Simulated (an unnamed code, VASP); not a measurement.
BP in VASP and in the unnamed code

File INCAR:

```
PREC = Accurate
ENCUT = 420
EDIFF = 1E-6
ISMEAR = 0
SIGMA = 0.04
LREAL = False
LASPH = True
NELM = 120
ALGO = Normal
ISIF = 2
LWAVE = False
LCHARG = True
LDIPOL = True
IDIPOL = 3
DIPOL = 0.5 0.5 0.330
LELF = True
LVHAR = True
LVACPOTAV = True
NBANDS = 11
GGA_COMPAT = False
NELMDL = -8
```

KPOINTS

```
Automatic mesh
0
Gamma
  12 12 1
```

File POSCAR:

```
BP
1.0
    3.1990760205      0.0000000000      0.0000000000
   -1.5995380103      2.7704811023      0.0000000000
    0.0000000000      0.0000000000     22.5800000000
B P
1 1
Direct
    0.3333333333      0.6666666667      0.3300910764
    0.6666666667      0.3333333333      0.3304228487
```

Input for the unnamed code:

```yaml
crystal:
  lattice:
    - [3.1990760205, 0.0, 0.0]
    - [-1.5995380103, 2.7704811023, 0.0]
    - [0.0, 0.0, 22.58]
  atoms:
    - { symbol: B, position: [0.3333333333, 0.6666666667, 0.3300910764] }
    - { symbol: P, position: [0.6666666667, 0.3333333333, 0.3304228487] }
basis:
  ecutwfc: 420
kpoints:
  mp_grid: { grid: [12, 12, 1] }
hamiltonian:
  xc: lda
  pseudopotentials: { kind: paw, paw: { folder: soft_1 } }
scf:
  occupations: { method: gaussian, width: 0.04 }
  n_extra_bands: 6
  max_iter: 160
output:
  forces: true
  eigenvalues: true
  write_density: true
  write_potential: true
  elf: true
  volumetric_format: npy
efield:
  axis: 3
  dipole_correction: true
```

Alike in both runs: task single point; functional LDA; k mesh 12 × 12 × 1; occupations gaussian, width 0.04 eV; no spin polarisation.

|  | VASP | unnamed code |
| --- | --- | --- |
| version | VASP 6.6.1 | unnamed code |
| potentials or method | VASP PAW LDA potentials, release 64 (B, P), cutoff 420 eV | scalar-relativistic, plane waves, PAW |
| valence electrons in the cell | 8 | 8 |

|  | VASP | unnamed code | unnamed code less VASP |
| --- | --- | --- | --- |
| gap on the k mesh at the Fermi level (eV) | 0.84 | 0.82 | -0.011 |
| least direct gap on the mesh (eV) | 0.84 | 0.82 | -0.011 |
| rms of the force components (eV/Å) | 0.013 | 0.013 | 0.0000 |

The unnamed code warns that its potentials were made for another functional, while VASP's fit it. LDA's correlation is that of Perdew and Zunger in VASP and of Perdew and Wang (1992) in the unnamed code. Atom by atom the forces differ by 0.000 eV/Å (rms over components). The unnamed code's warnings: xc potential rough in thin density.

Cost of the runs:

|  | VASP | unnamed code |
| --- | --- | --- |
| wall time | not given | 3.9 s |
| run on | 1 core | 2 threads |
| processor | Intel Xeon 6975P-C (Granite Rapids) | Intel Xeon Platinum 8375C (Ice Lake) |
| launch command | `mpirun -np 1 vasp_std > vasp.out` | `dft run input.yaml --threads 2 --pin off --max-ram 5120MiB --backend cpu --events-out ev --progress --plain --runs-dir out` |

Each time is that of a single run on a host shared with other jobs, which can slow it. A run may also have computed things that aren't shown. The unnamed code was a development build. These times show the scale of the cost.
